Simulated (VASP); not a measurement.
# Hf (Im-3m) in VASP: notebook

The runs below take Hf through single point, relaxation of cell and atoms, with PBEsol.

Program: VASP 6.6.1. These are calculated values, not measurements. Logs are shortened: lines on timing, memory, paths and dates and some standing lists are left out, and cuts for length are marked.

**1. The cell of the first run**

The structure is cubic, space group Im-3m (No. 229). Conventional cell: a = 3.610 Å, b = 3.610 Å, c = 3.610 Å, α = 90.00°, β = 90.00°, γ = 90.00°. Hf (site symmetry m-3m) has 14 Hf at 3.13 to 3.61 Å within 4.1 Å.

This isn't the form of Hf at room conditions, which is hcp.

**2. Single point, PBEsol**

Contents of INCAR:

```
ALGO     = Normal         # electronic algorithm
EDIFF    = 1E-6           # SCF threshold, eV
ENCUT    = 500            # plane-wave cutoff, eV
GGA      = PS             # functional
GGA_COMPAT= F            
ISIF     = 2              # what is computed and relaxed
ISMEAR   = 0              # smearing method
LASPH    = T              # aspherical terms in the spheres
LCHARG   = T              # write CHGCAR
LELF     = T              # ELF
LREAL    = F              # projectors in reciprocal space
LVHAR    = T            
LWAVE    = F              # write WAVECAR
NBANDS   = 11             # bands
NELM     = 120            # most SCF steps
PREC     = Accurate       # precision mode
SIGMA    = 0.1            # smearing width, eV
```

Contents of KPOINTS:

```
k-points
0
Gamma
  8 8 8
```

Contents of POSCAR:

```
Hf
1.0
   -1.8050000000      1.8050000000      1.8050000000
    1.8050000000     -1.8050000000      1.8050000000
    1.8050000000      1.8050000000     -1.8050000000
Hf
1
Direct
    0.0000000000      0.0000000000      0.0000000000
```

Potentials or basis: VASP PAW PBE potentials, release 64 (Hf_pv).

Launch:

```
> cat potpaw_PBE.64/Hf_pv/POTCAR > POTCAR
> mpirun -np 1 vasp_std > vasp.out
```

OUTCAR:

```text
EDIFF = 1E-6
   ENCUT = 500
   GGA = PS
   ISIF = 2
   ISMEAR = 0
   LASPH = T
   LREAL = F
   NELM = 120
   PREC = Accurate

 ion  position               nearest neighbor table
   1  0.000  0.000  0.000-

  LATTYP: Found a body centered cubic cell.
 ALAT       =     3.6100000000

  Lattice vectors:

 A1 = (  -1.8050000000,   1.8050000000,   1.8050000000)
 A2 = (   1.8050000000,  -1.8050000000,   1.8050000000)
 A3 = (   1.8050000000,   1.8050000000,  -1.8050000000)

Analysis of symmetry for initial positions (statically):
=====================================================================
 Subroutine PRICEL returns:
 Original cell was already a primitive cell.

 Routine SETGRP: Setting up the symmetry group for a
 body centered cubic supercell.

 Subroutine GETGRP returns: Found 48 space group operations
 (whereof 48 operations were pure point group operations)
 out of a pool of 48 trial point group operations.

The static configuration has the point symmetry O_h .

Analysis of symmetry for dynamics (positions and initial velocities):
=====================================================================
 Subroutine PRICEL returns:
 Original cell was already a primitive cell.

 Routine SETGRP: Setting up the symmetry group for a
 body centered cubic supercell.

 Subroutine GETGRP returns: Found 48 space group operations
 (whereof 48 operations were pure point group operations)
 out of a pool of 48 trial point group operations.

The dynamic configuration has the point symmetry O_h .

 Subroutine INISYM returns: Found 48 space group operations
 (whereof 48 operations are pure point group operations),
 and found     1 'primitive' translations

----------------------------------------------------------------------------------------

                                     Primitive cell

  volume of cell :      23.5229

  direct lattice vectors                    reciprocal lattice vectors
    -1.805000000  1.805000000  1.805000000     0.000000000  0.277008310  0.277008310
     1.805000000 -1.805000000  1.805000000     0.277008310  0.000000000  0.277008310
     1.805000000  1.805000000 -1.805000000     0.277008310  0.277008310  0.000000000

  length of vectors
     3.126351708  3.126351708  3.126351708     0.391748909  0.391748909  0.391748909

  position of ions in fractional coordinates (direct lattice)
     0.000000000  0.000000000  0.000000000

  ion indices of the primitive-cell ions
   primitive index   ion index
                 1           1

----------------------------------------------------------------------------------------

 KPOINTS: k-points

Automatic generation of k-mesh.
 Grid dimensions read from file:
 generate k-points for:    8    8    8

 Generating k-lattice:

  Cartesian coordinates                     Fractional coordinates (reciprocal lattice)
     0.000000000  0.034626039  0.034626039     0.125000000  0.000000000  0.000000000
     0.034626039  0.000000000  0.034626039     0.000000000  0.125000000  0.000000000
     0.034626039  0.034626039  0.000000000     0.000000000  0.000000000  0.125000000

  Length of vectors
     0.048968614  0.048968614  0.048968614

  Shift w.r.t. Gamma in fractional coordinates (k-lattice)
     0.000000000  0.000000000  0.000000000

 Subroutine IBZKPT returns following result:
 ===========================================

 Found     29 irreducible k-points:

 Following reciprocal coordinates:
            Coordinates               Weight
  0.000000  0.000000  0.000000      1.000000
  0.125000  0.000000  0.000000     12.000000
  0.250000  0.000000  0.000000     12.000000
  0.375000  0.000000  0.000000     12.000000
  0.500000  0.000000  0.000000      6.000000
  0.125000  0.125000  0.000000     24.000000
[... 16 lines left out ...]
 -0.250000  0.250000  0.250000      6.000000
 -0.375000  0.375000  0.250000     24.000000
 [... further k-points ...]
   k-points           NKPTS =     29   k-points in BZ     NKDIM =     29   number of bands    NBANDS=     11
   number of dos      NEDOS =    301   number of ions     NIONS =      1
   total plane-waves  NPLWV =  13824
   dimension x,y,z NGX =    24 NGY =   24 NGZ =   24
   dimension x,y,z NGXF=    48 NGYF=   48 NGZF=   48
   ions per type =               1
   NGX,Y,Z   is equivalent  to a cutoff of  12.76, 12.76, 12.76 a.u.
   NGXF,Y,Z  is equivalent  to a cutoff of  25.52, 25.52, 25.52 a.u.
 SYSTEM =  unknown system
   PREC   = accura    normal or accurate (medium, high low for compatibility)
   ISTART =      0    job   : 0-new  1-cont  2-samecut
   ICHARG =      2    charge: 1-file 2-atom 10-const
   ISPIN  =      1    spin polarized calculation?
   LNONCOLLINEAR =      F non collinear calculations
   LSORBIT =      F    spin-orbit coupling
   LASPH  =      T    aspherical Exc in radial PAW
   ENCUT  =  500.0 eV  36.75 Ry    6.06 a.u.   5.70  5.70  5.70*2*pi/ulx,y,z
   NELM   =    120;   NELMIN=  2; NELMDL= -5     # of ELM steps
   EDIFF  = 0.1E-05   stopping-criterion for ELM
   LREAL  =      F    real-space projection
   EDIFFG = 0.1E-04   stopping-criterion for IOM
   NSW    =      0    number of steps for IOM
   IBRION =     -1    ionic relax: 0-MD 1-quasi-New 2-CG
   NFREE  =      0    steps in history (QN), initial steepest desc. (CG)
   ISIF   =      2    stress and relaxation
   ISYM   =      2    0-nonsym 1-usesym 2-fastsym
   POTIM  = 0.5000    time-step for ionic-motion
   TEBEG  =    0.0;   TEEND  =   0.0 temperature during run
   PSTRESS=    0.0 pullay stress
   NELECT =      10.0000    total number of electrons
   NUPDOWN=      -1.0000    fix difference up-down
   EMIN   =  10.00;   EMAX   =-10.00  energy-range for DOS
   EFERMI =   0.00;   METHOD = LEGACY
   ISMEAR =     0;   SIGMA  =   0.10  broadening in eV -4-tet -1-fermi 0-gaus
   EFERMI_NEDOS =   21; number of points for ismear=-14 and -15
   IALGO  =     38    algorithm
   IMIX   =      4    mixing-type and parameters
     AMIX     =   0.40;   BMIX     =  1.00
     AMIX_MAG =   1.60;   BMIX_MAG =  1.00
  volume/ion in A,a.u.               =      23.52       158.74
  Fermi-wavevector in a.u.,A,eV,Ry     =   1.230961  2.326179 20.616432  1.515265
  Thomas-Fermi vector in A             =   2.365789
   LORBIT       =      0    0 simple, 1 ext, 2 COOP (PROOUT), +10 PAW based schemes
   GGA     = PS    functional components
   LHFCALC =     F    Hartree Fock is set to
   AEXX    =    0.0000 exact exchange contribution
   IVDW    =     0    specifies the selected vdW correction
   LEPSILON=     F    determine dielectric tensor
   LRPA    =     F    only Hartree local field effects (RPA)
 non-spin polarized calculation
 Gauss-broadening in eV      SIGMA  =   0.10
  energy-cutoff  :      500.00
  volume of cell :       23.52
 maximum number of plane-waves:       611
   NGX = 11   NGY = 11   NGZ = 11

 number of electron      10.0000001 magnetization

 Free energy of the ion-electron system (eV)
  ---------------------------------------------------
  ext. energy  EPLUGINS =         0.00000000
  ---------------------------------------------------
  free energy    TOTEN  =       -10.27221014 eV

  energy without entropy =      -10.26241293  energy(sigma->0) =      -10.26731154

 E-fermi :   4.0875     XC(G=0): -11.1638

 val. band max:        4.0695308552   @ k =   0.2500   0.2500   0.0000
 cond. band min:       4.1035142818   @ k =  -0.2500   0.2500   0.2500
 fundamental gap:      0.0339834266
 Fermi energy:         4.0874855211

 k-point     1 :       0.0000    0.0000    0.0000
  band No.  band energies     occupation
      1     -25.8890      2.00000
      2     -25.8890      2.00000
      3     -25.8890      2.00000
      4      -2.7902      2.00000
      5       5.5559      0.00000
      6       5.5559      0.00000
      7       5.5559      0.00000
      8       8.2061      0.00000
      9       8.2061      0.00000
     10      17.1702      0.00000
     11      17.1702      0.00000

 k-point     2 :       0.1250    0.0000    0.0000
  band No.  band energies     occupation
      1     -25.9963      2.00000
      2     -25.9231      2.00000
      3     -25.8892      2.00000
      4      -2.2560      2.00000
      5       5.2039      0.00000
      6       5.3672      0.00000
      7       6.0867      0.00000
      8       7.7647      0.00000
      9       8.2126      0.00000
     10      17.1421      0.00000
     11      17.5922      0.00000

 k-point     3 :       0.2500    0.0000    0.0000
  band No.  band energies     occupation
      1     -26.2470      2.00000
      2     -26.0045      2.00000
      3     -25.8900      2.00000
      4      -0.8822      2.00000
      5       4.4829      0.00000
      6       4.6392      0.00000
      7       7.6033      0.00000
      8       7.7198      0.00000
      9       8.3488      0.00000
     10      17.1205      0.00000
     11      17.1398      0.00000

 k-point     4 :       0.3750    0.0000    0.0000
  band No.  band energies     occupation
      1     -26.4867      2.00000
      2     -26.0846      2.00000
      3     -25.8908      2.00000
      4       0.4713      2.00000
      5       3.8842      1.99596
      6       4.4449      0.00000
      7       8.0583      0.00000
      8       8.7045      0.00000
      9       9.7877      0.00000
     10      14.9130      0.00000
     11      15.2577      0.00000
[... 239 lines left out ...]
 k-point    22 :       0.2500    0.2500    0.2500
  band No.  band energies     occupation
      1     -26.2347      2.00000
      2     -26.2347      2.00000
      3     -26.2347      2.00000
      4       3.4620      2.00000
      5       3.4620      2.00000
      6       3.4620      2.00000
      7       9.0974      0.00000
      8       9.0974      0.00000
      9       9.2423      0.00000
     10      14.9680      0.00000
     11      14.9680      0.00000

 k-point    23 :      -0.2500    0.2500    0.2500
  band No.  band energies     occupation
      1     -26.2589      2.00000
      2     -26.1291      2.00000
      3     -26.1291      2.00000
      4       0.7562      2.00000
      5       4.1035      0.82067
      6       5.7967      0.00000
      7       5.7967      0.00000
      8       7.5585      0.00000
      9       8.7795      0.00000
     10      16.3150      0.00000
     11      17.1623      0.00000

 k-point    24 :      -0.3750    0.3750    0.2500
  band No.  band energies     occupation
      1     -26.4077      2.00000
      2     -26.2152      2.00000
      3     -26.1486      2.00000
      4       1.9021      2.00000
      5       3.1349      2.00000
      6       5.8111      0.00000
      7       6.2760      0.00000
      8       8.8166      0.00000
      9       9.3103      0.00000
     10      15.5183      0.00000
     11      17.2510      0.00000

 [... further k-points ...]

------------------------ aborting loop because EDIFF is reached ----------------------------------------

  FORCE on cell =-STRESS in cart. coord.  units (eV):
  Direction    XX          YY          ZZ          XY          YZ          ZX
  --------------------------------------------------------------------------------------
  -------------------------------------------------------------------------------------
  Total       -1.4216595     -1.4216595     -1.4216595     -0.0000000      0.0000000      0.0000000
  in kB      -96.8310306    -96.8310306    -96.8310306     -0.0000000      0.0000000      0.0000000
  external PRESSURE =     -96.8310306 kB  Pullay stress =       0.0000000 kB

 VOLUME and BASIS-vectors are now :
 -----------------------------------------------------------------------------
  energy-cutoff  :      500.00
  volume of cell :       23.52
      direct lattice vectors                 reciprocal lattice vectors
    -1.805000000  1.805000000  1.805000000     0.000000000  0.277008310  0.277008310
     1.805000000 -1.805000000  1.805000000     0.277008310  0.000000000  0.277008310
     1.805000000  1.805000000 -1.805000000     0.277008310  0.277008310  0.000000000

 POSITION                                       TOTAL-FORCE (eV/Angst)
 -----------------------------------------------------------------------------------
      0.00000      0.00000      0.00000        -0.000000      0.000000      0.000000
 -----------------------------------------------------------------------------------
    total drift:                                0.000000      0.000000     -0.000000

  FREE ENERGIE OF THE ION-ELECTRON SYSTEM (eV)
  ---------------------------------------------------
  free  energy   TOTEN  =       -10.2722101439 eV

  energy  without entropy=      -10.2624129336  energy(sigma->0) =      -10.26731154
```

Run time: 5.9 s. Hardware: 1 thread of Intel Xeon (Emerald Rapids), shared host; peak memory 0.14 GiB.

What came out:

* Free energy: -10.2722 eV
* Pressure: -9.7 GPa
* Band gap on the k mesh: zero (bands 5 and 6 overlap by 2.18 eV)

Caveat: the cell stands under tension; the PAW data sets were made with another functional, which shifts forces and pressure a little; spin-orbit coupling is left out, which moves the levels of the heavy elements.

**3. Relaxation of cell and atoms, PBEsol, target pressure 30 GPa, at which the enthalpy is minimised**

This run uses another cell than the first one, of 17.31 Å³/atom.

Contents of INCAR:

```
SYSTEM = Hf
PREC     = Accurate       ! precision mode
ENCUT    = 500            ! plane-wave cutoff, eV
EDIFF    = 1E-7           ! SCF threshold, eV
ISMEAR   = 0              ! smearing method
SIGMA    = 0.1            ! smearing width, eV
LREAL    = .FALSE.        ! projectors in reciprocal space
LASPH    = .TRUE.         ! aspherical terms in the spheres
NELM     = 120            ! most SCF steps
ALGO     = Normal         ! electronic algorithm
ISIF     = 3              ! what is computed and relaxed
LWAVE    = .FALSE.        ! write WAVECAR
LCHARG   = .FALSE.        ! write CHGCAR
GGA      = PS             ! functional
IBRION   = 2              ! ionic algorithm
NSW      = 70             ! ionic steps
EDIFFG   = -0.004         ! ionic threshold
PSTRESS  = 300.0        
GGA_COMPAT= .FALSE.      
NELMIN   = 4
```

Contents of KPOINTS:

```
Automatic mesh
0
G
  18 18 18
  0 0 0
```

Contents of POSCAR:

```
Hf
1.0
   -1.6294530902      1.6294530902      1.6294530902
    1.6294530902     -1.6294530902      1.6294530902
    1.6294530902      1.6294530902     -1.6294530902
Hf
1
Direct
    0.0000000000      0.0000000000      0.0000000000
```

Potentials or basis: VASP PAW PBE potentials, release 64 (Hf_pv).

Launch:

```
> cat potpaw_PBE.64/Hf_pv/POTCAR > POTCAR
> mpirun -np 1 vasp_std > vasp.out
```

It took 36 s on 1 thread of Intel Xeon 8481C, shared host; peak memory 0.17 GiB.

It converged, with:

```
Free energy                                                : -10.0170 eV
Relaxed volume                                             : 17.29 Å³/atom
Relaxed cell                                               : a = 2.821 Å, b = 2.821 Å, c = 2.821 Å, α = 109.47°, β = 109.47°, γ = 109.47°
Space group after relaxing (to 0.1 Å)                      : Im-3m (No. 229)
Energy change on relaxing (the run minimises the enthalpy) : +3.7 meV/atom
Ionic steps                                                : 3
Pressure after relaxing                                    : 30.0 GPa
Band gap on the k mesh                                     : zero (bands 5 and 6 overlap by 2.62 eV)
```

Step by step:
```tsv
step	energy change (eV)	largest force (eV/Å)	pressure (GPa)	volume (Å³)
1	0.0000	0.0000	29.78	17.31
2	0.0114	0.0000	30.47	17.25
3	0.0037	0.0000	30.00	17.29
```

Final structure:
```
Hf
1.0
    -1.62883    1.62883    1.62883
     1.62883   -1.62883    1.62883
     1.62883    1.62883   -1.62883
Hf
1
Direct
  0.00000 0.00000 0.00000
```

Levels at points of the mesh, in eV from the Fermi level:
```tsv
k point	band 2	band 3	band 4	band 5	band 6	band 7	band 8	band 9
(0.00, 0.00, 0.00)	-28.77	-28.77	-7.79	1.65	1.65	1.65	5.25	5.25
(0.50, 0.00, 0.00)	-29.35	-28.80	-4.30	-1.10	2.48	5.29	6.57	10.18
(0.50, 0.50, 0.50)	-30.03	-30.03	-3.91	-3.91	8.93	8.93	8.93	9.68
```

Caveat: the cell is relaxed towards a set pressure, so the run minimises the enthalpy, not the energy; the PAW data sets were made with another functional, which shifts forces and pressure a little; spin-orbit coupling is left out, which moves the levels of the heavy elements.

The gap in the log of VASP goes by the Fermi energy; the results here count the filled bands.